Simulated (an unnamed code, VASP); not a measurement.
**BaRe: VASP beside the unnamed code**

The input POSCAR:

```
BaRe
1.0
    3.7890727395      0.0000000000      0.0000000000
    0.0000000000      3.7890727395      0.0000000000
    0.0000000000      0.0000000000      3.7890727395
Ba Re
1 1
Direct
    0.0000000000      0.0000000000      0.0000000000
    0.5000000000      0.5000000000      0.5000000000
```

File INCAR.step1:

```
SYSTEM = BaRe
  PREC = Accurate
  ENCUT = 610
  ISMEAR = 0
  SIGMA = 0.05
  LREAL = .False.
  LASPH = .True.
  NELM = 120
  NBANDS = 20
  GGA = PE
  ALGO = Normal
  EDIFF = 1E-5
  LWAVE = .True.
  LCHARG = .False.
  GGA_COMPAT = .False.
```

Contents of INCAR.step2:

```
SYSTEM = BaRe
  PREC = Accurate
  ENCUT = 610
  EDIFF = 1E-6
  ISMEAR = 0
  SIGMA = 0.05
  LREAL = .False.
  LASPH = .True.
  NELM = 120
  ALGO = Normal
  ISIF = 2
  LWAVE = .False.
  LCHARG = .True.
  METAGGA = R2SCAN
  LMIXTAU = .True.
  LELF = .True.
  LVHAR = .True.
  NBANDS = 20
  ISTART = 1
  GGA_COMPAT = .False.
```

Contents of KPOINTS:

```
Automatic mesh
0
Gamma
  10 10 10
  0 0 0
```

Input for the unnamed code:

```yaml
crystal:
  lattice:
    - [3.7890727395, 0.0, 0.0]
    - [0.0, 3.7890727395, 0.0]
    - [0.0, 0.0, 3.7890727395]
  atoms:
    - { symbol: Ba, position: [0.0, 0.0, 0.0] }
    - { symbol: Re, position: [0.5, 0.5, 0.5] }
basis:
  ecutwfc: 500
  ecutrho_ratio: 4
kpoints:
  mp_grid: { grid: [10, 10, 10] }
hamiltonian:
  xc: r2scan
scf:
  occupations: { method: gaussian, width: 0.05 }
output:
  forces: true
  stress: true
  eigenvalues: true
```

Alike in both runs: task single point; functional r2SCAN; k mesh 10 × 10 × 10; occupations gaussian, width 0.05 eV; no spin polarisation.

```csv
,VASP,unnamed code
version,VASP 6.6.1,unnamed code
potentials or method,"VASP PAW PBE potentials, release 64 (Ba_sv, Re_sv_GW)","scalar-relativistic, plane waves, PAW"
plane-wave cutoff (eV),610,500
valence electrons in the cell,25,25
```

```tsv
	VASP	unnamed code	unnamed code less VASP
gap on the k mesh at the Fermi level (eV)	none	none	-
pressure (GPa)	-1.5	-2.7	-1.20
```

VASP's potentials were made for PBE, not for r2SCAN. A gap of «none» marks a metal or a gap that the smearing closes. With one functional, cell and mesh, what is left measures potentials, basis and numerics.

Spin-orbit coupling is off throughout.

How long it took:

- unnamed code: 4.4 s of wall time on 2 threads of an Arm Neoverse V1, started by `dft run input.yaml --threads 2 --pin off --max-ram 2662MiB --backend cpu --events-out ev --progress --plain --runs-dir out`.

Each time is that of a single run on a shared host, so it is rough. A run may also have computed things that aren't shown. The unnamed code was a development build. These times show the scale of the cost.
